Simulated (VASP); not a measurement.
# TmSnPd2 (P1) in VASP: single point with PBE

Aim: the single point of TmSnPd2 with PBE.

Program: VASP 6.6.1. These are calculated values, not measurements. Logs are shortened: lines on timing, memory, paths and dates and some standing lists are left out, and cuts for length are marked.

## 1. The cell of the first run

The typed cell holds 4 atoms: a = 4.823 Å, b = 4.846 Å, c = 4.814 Å, α = 58.71°, β = 56.94°, γ = 59.48°.

## 2. Single point, PBE

The input, INCAR:

```
SYSTEM = TmSnPd2
ALGO = Normal ; EDIFF = 1E-6
ENCUT = 520 ; GGA = PE
GGA_COMPAT = .False. ; ISIF = 2
ISMEAR = -1 ; LASPH = .True.
LCHARG = .True. ; LELF = .True.
LMAXMIX = 6 ; LREAL = .False.
LVHAR = .True. ; LWAVE = .False.
NBANDS = 36 ; NELM = 200
PREC = Accurate ; SIGMA = 0.1
```

The input, KPOINTS:

```
Automatic mesh
0
Gamma
  5 5 5
  0.5 0.5 0.5
```

The input, POSCAR:

```
TmSnPd2
1.0
    0.0947740000      3.4691160000      3.3498370000
    3.4449120000      0.0366610000      3.4079490000
    3.3618870000      3.4442030000      0.1196860000
Sn Pd Tm
1 2 1
Direct
    0.9896500000      0.0093910000      0.9989820000
    0.5051960000      0.5135150000      0.4922710000
    0.2495480000      0.2436870000      0.2364130000
    0.7686740000      0.7525470000      0.7262400000
```

Potentials or basis: VASP PAW PBE potentials, release 64 (Sn_d, Pd, Tm).

Command:

```
cat potpaw_PBE.64/Sn_d/POTCAR potpaw_PBE.64/Pd/POTCAR potpaw_PBE.64/Tm/POTCAR > POTCAR
mpirun -np 1 vasp_std > vasp.out
```

OUTCAR:

```text
SYSTEM = TmSnPd2
   EDIFF = 1E-6
   ENCUT = 520
   GGA = PE
   ISIF = 2
   ISMEAR = -1
   LASPH = .True.
   LREAL = .False.
   NELM = 200
   PREC = Accurate

 ion  position               nearest neighbor table
   1  0.990  0.009  0.999-   4 2.77   3 2.85   3 2.90   3 2.92   4 2.92   4 2.99   4 3.00   3 3.01
                             2 3.26   2 3.35   2 3.36   2 3.39   2 3.41   2 3.47
   2  0.505  0.514  0.492-   3 2.83   4 2.84   3 2.86   3 2.87   4 2.92   4 2.94   4 3.00   3 3.12
                             1 3.26   1 3.35   1 3.36   1 3.39   1 3.41   1 3.47
   3  0.250  0.244  0.236-   2 2.83   1 2.85   2 2.86   2 2.87   1 2.90   1 2.92   1 3.01   2 3.12
                             4 3.23   4 3.36   4 3.36   4 3.41   4 3.41   4 3.47
   4  0.769  0.753  0.726-   1 2.77   2 2.84   2 2.92   1 2.92   2 2.94   1 2.99   2 3.00   1 3.00
                             3 3.23   3 3.36   3 3.36   3 3.41   3 3.41   3 3.47

  LATTYP: Found a triclinic cell.
 ALAT       =     4.8144722706
 B/A-ratio  =     1.0065305973
 C/A-ratio  =     0.9542897045
 COS(alpha) =     0.0110408182
 COS(beta)  =     0.4752005914
 COS(gamma) =     0.5193008211

  Lattice vectors:

 A1 = (   3.3618870000,   3.4442030000,   0.1196860000)
 A2 = (   3.4449120000,   0.0366610000,   3.4079490000)
 A3 = (   3.2671130000,  -0.0249130000,  -3.2301510000)

Analysis of symmetry for initial positions (statically):
=====================================================================
 Subroutine PRICEL returns:
 Original cell was already a primitive cell.

 Routine SETGRP: Setting up the symmetry group for a
 triclinic supercell.

 Subroutine GETGRP returns: Found  1 space group operations
 (whereof  1 operations were pure point group operations)
 out of a pool of  2 trial point group operations.

The static configuration has the point symmetry C_1 .

Analysis of symmetry for dynamics (positions and initial velocities):
=====================================================================
 Subroutine PRICEL returns:
 Original cell was already a primitive cell.

 Routine SETGRP: Setting up the symmetry group for a
 triclinic supercell.

 Subroutine GETGRP returns: Found  1 space group operations
 (whereof  1 operations were pure point group operations)
 out of a pool of  2 trial point group operations.

The dynamic configuration has the point symmetry C_1 .

 Subroutine INISYM returns: Found  1 space group operations
 (whereof  1 operations are pure point group operations),
 and found     1 'primitive' translations

----------------------------------------------------------------------------------------

                                     Primitive cell
[... 92 lines left out ...]
   LASPH  =      T    aspherical Exc in radial PAW
   ENCUT  =  520.0 eV  38.22 Ry    6.18 a.u.   8.97  9.01  8.95*2*pi/ulx,y,z
   NELM   =    200;   NELMIN=  2; NELMDL= -5     # of ELM steps
   EDIFF  = 0.1E-05   stopping-criterion for ELM
   LREAL  =      F    real-space projection
   EDIFFG = 0.1E-04   stopping-criterion for IOM
   NSW    =      0    number of steps for IOM
   IBRION =     -1    ionic relax: 0-MD 1-quasi-New 2-CG
   NFREE  =      0    steps in history (QN), initial steepest desc. (CG)
   ISIF   =      2    stress and relaxation
   ISYM   =      2    0-nonsym 1-usesym 2-fastsym
   POTIM  = 0.5000    time-step for ionic-motion
   TEBEG  =    0.0;   TEEND  =   0.0 temperature during run
   PSTRESS=    0.0 pullay stress
   NELECT =      57.0000    total number of electrons
   NUPDOWN=      -1.0000    fix difference up-down
   EMIN   =  10.00;   EMAX   =-10.00  energy-range for DOS
   EFERMI =   0.00;   METHOD = LEGACY
   ISMEAR =    -1;   SIGMA  =   0.10  broadening in eV -4-tet -1-fermi 0-gaus
   EFERMI_NEDOS =   21; number of points for ismear=-14 and -15
   IALGO  =     38    algorithm
   IMIX   =      4    mixing-type and parameters
     AMIX     =   0.40;   BMIX     =  1.00
     AMIX_MAG =   1.60;   BMIX_MAG =  1.00
  volume/ion in A,a.u.               =      19.13       129.12
  Fermi-wavevector in a.u.,A,eV,Ry     =   1.483918  2.804199 29.960207  2.202013
  Thomas-Fermi vector in A             =   2.597520
   LORBIT       =      0    0 simple, 1 ext, 2 COOP (PROOUT), +10 PAW based schemes
   GGA     = PE    functional components
   LHFCALC =     F    Hartree Fock is set to
   AEXX    =    0.0000 exact exchange contribution
   IVDW    =     0    specifies the selected vdW correction
   LEPSILON=     F    determine dielectric tensor
   LRPA    =     F    only Hartree local field effects (RPA)
 non-spin polarized calculation
  energy-cutoff  :      520.00
  volume of cell :       76.54
 maximum number of plane-waves:      2081
   NGX = 17   NGY = 17   NGZ = 17

 number of electron      56.9999994 magnetization

 Free energy of the ion-electron system (eV)
  ---------------------------------------------------
  ext. energy  EPLUGINS =         0.00000000
  ---------------------------------------------------
  free energy    TOTEN  =       -20.12348556 eV

  energy without entropy =      -19.70081503  energy(sigma->0) =      -19.91215030

 E-fermi :   7.6308     XC(G=0): -12.0147

 val. band max:        7.6283717671   @ k =   0.5000   0.1000   0.1000
 cond. band min:       7.6318635766   @ k =   0.1000   0.5000   0.1000
 fundamental gap:      0.0034918095
 Fermi energy:         7.6308103264

 k-point     1 :       0.1000    0.1000    0.1000
  band No.  band energies     occupation
      1     -41.9435      2.00000
      2     -15.4859      2.00000
      3     -15.3858      2.00000
      4     -15.3621      2.00000
      5     -13.5928      2.00000
      6     -13.5916      2.00000
[... 925 lines left out ...]
     35      13.0454      0.00000
     36      13.5932      0.00000

 [... further k-points ...]
[... 5 lines left out ...]
  --------------------------------------------------------------------------------------
  -------------------------------------------------------------------------------------
  Total        2.0495625      2.9761534      1.9539920      0.4568255     -1.4024066     -1.2601290
  in kB       42.9044398     62.3011965     40.9038183      9.5629397    -29.3572265    -26.3788625
  external PRESSURE =      48.7031515 kB  Pullay stress =       0.0000000 kB

 VOLUME and BASIS-vectors are now :
 -----------------------------------------------------------------------------
  energy-cutoff  :      520.00
  volume of cell :       76.54
      direct lattice vectors                 reciprocal lattice vectors
     0.094774000  3.469116000  3.349837000    -0.153302747  0.144307729  0.153413096
     3.444912000  0.036661000  3.407949000     0.145320084 -0.146994005  0.148116666
     3.361887000  3.444203000  0.119686000     0.152864808  0.146556024 -0.156099373

 POSITION                                       TOTAL-FORCE (eV/Angst)
 -----------------------------------------------------------------------------------
      3.48461      6.87425      3.46673        -0.887492     -0.594371      0.333868
      3.47185      3.46689      3.50128        -0.259735      0.030238      0.020918
      1.65792      1.68890      1.69471         0.298253      0.192168      0.129625
      5.10685      5.19553      5.22650         0.848974      0.371965     -0.484410
 -----------------------------------------------------------------------------------
    total drift:                                0.000572     -0.000480      0.000164

  FREE ENERGIE OF THE ION-ELECTRON SYSTEM (eV)
  ---------------------------------------------------
  free  energy   TOTEN  =       -20.1234855561 eV

  energy  without entropy=      -19.7008150349  energy(sigma->0) =      -19.91215030
```

stdout:

```text
POSCAR found type information on POSCAR SnPdTm
 POSCAR found :  3 types and       4 ions
 scaLAPACK will be used
 LDA part: xc-table for (Slater+PW92), standard interpolation
 POSCAR, INCAR and KPOINTS ok, starting setup
 FFT: planning ... GRIDC
 FFT: planning ... GRID_SOFT
 FFT: planning ... GRID
 WAVECAR not read
 entering main loop
```

Wall time 6.6 min (1 thread of Intel Xeon (Emerald Rapids), shared host); peak memory 0.35 GiB.

Results:

- Free energy: -20.1235 eV
- Pressure: 4.9 GPa
- Largest force: 1.119 eV/Å
- Band gap on the k mesh: zero (an odd number of electrons rules out a gap without spin polarisation)

Forces on the atoms (eV/Å):
```
Sn  -0.887 -0.594  0.334
Pd  -0.260  0.030  0.021
Pd   0.298  0.192  0.130
Tm   0.849  0.372 -0.484
```

Stress tensor (GPa, compression positive):
```
 4.29  0.96 -2.64
 0.96  6.23 -2.94
-2.64 -2.94  4.09
```

Levels at points of the mesh, in eV from the Fermi level:
| k point | band 27 | band 28 | band 29 | band 30 | band 31 | band 32 |
| --- | --- | --- | --- | --- | --- | --- |
| (0.50, 0.50, 0.50) | -0.25 | -0.24 | 0.38 | 0.57 | 1.88 | 3.10 |

Caveat: the cell stands under pressure; spin-orbit coupling is left out, which moves the levels of the heavy elements; semilocal functionals describe open f shells poorly, which spoils levels, moments and volumes; forces of over 1 eV/Å act on the atoms, so gaps and moduli don't describe the material at rest. Spin polarisation is off, so any magnetic state and its effect on volume and gap are missing.
